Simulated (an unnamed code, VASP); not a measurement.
# In2GeO3: VASP beside the unnamed code

INCAR

```
SYSTEM = In2GeO3
PREC = Accurate
ENCUT = 600
EDIFF = 1E-6
ISMEAR = 0
SIGMA = 0.1
LREAL = .FALSE.
LASPH = .TRUE.
NELM = 80
ALGO = Normal
ISIF = 3
LWAVE = .FALSE.
LCHARG = .FALSE.
GGA = PE
IBRION = 2
NSW = 90
EDIFFG = -0.04
```

File KPOINTS:

```
regular mesh
0
G
  4 4 4
  0 0 0
```

The input POSCAR:

```
In2GeO3
1.0
    4.4109614500      0.0000000000      0.0000000000
    0.0000000000      4.4109614500      0.0000000000
    0.0000000000      0.0000000000      4.9034015300
In Ge O
2 1 3
Direct
    0.0000000000      0.5000000000      0.5000000000
    0.5000000000      0.0000000000      0.5000000000
    0.5000000000      0.5000000000      0.5000000000
    0.0000000000      0.0000000000      0.7114898200
    0.0000000000      0.0000000000      0.2885101800
    0.5000000000      0.5000000000      0.0000000000
```

Input for the unnamed code:

```yaml
crystal:
  lattice:
    - [4.41096145, 0.0, 0.0]
    - [0.0, 4.41096145, 0.0]
    - [0.0, 0.0, 4.90340153]
  atoms:
    - { symbol: In, position: [0.0, 0.5, 0.5] }
    - { symbol: In, position: [0.5, 0.0, 0.5] }
    - { symbol: Ge, position: [0.5, 0.5, 0.5] }
    - { symbol: O, position: [0.0, 0.0, 0.71148982] }
    - { symbol: O, position: [0.0, 0.0, 0.28851018] }
    - { symbol: O, position: [0.5, 0.5, 0.0] }
basis:
  ecutwfc: 420
kpoints:
  mp_grid: { grid: [4, 4, 4] }
hamiltonian:
  xc: pbe
scf:
  occupations: { method: gaussian, width: 0.1 }
  lower_state_search: "off"
output:
  forces: true
  stress: true
  eigenvalues: true
relax:
  adjacent_minimum: "off"
  f_tol: 0.04
  max_steps: 70
  cell: { stress_tol: 0.4 }
```

Alike in both runs: task relaxation of cell and atoms; functional PBE; k mesh 4 × 4 × 4; occupations gaussian, width 0.1 eV; no spin polarisation.

|  | VASP | unnamed code |
| --- | --- | --- |
| version | VASP 6.6.1 | unnamed code |
| potentials or method | VASP PAW PBE potentials, release 64 (In_d, Ge_d, O) | scalar-relativistic, plane waves, PAW |
| plane-wave cutoff (eV) | 600 | 420 |
| valence electrons in the cell | 58 | 58 |

```tsv
	VASP	unnamed code	unnamed code less VASP
gap on the k mesh at the Fermi level, each at its own relaxed structure (eV)	none	none	-
relaxed volume (Å³/atom)	18.57	19.08	+0.515
relaxed length of the cell vector where the two differ most in proportion (Å)	5.340	5.422	+0.0821
```

A gap of «none» marks a metal or a gap that the smearing closes.

Noted on VASP's run: the volume moved by over 15 %.

Run times:

- unnamed code: 69 s of wall time on 1 thread of an Arm Neoverse V2, started by `dft run input.yaml --threads 1 --pin off --max-ram 2560MiB --backend cpu --events-out ev --progress --plain --runs-dir out`.

Each time is that of a single run on a shared host, so it is rough. The unnamed code's time covers its whole relaxation, of 18 steps. The unnamed code was a development build.
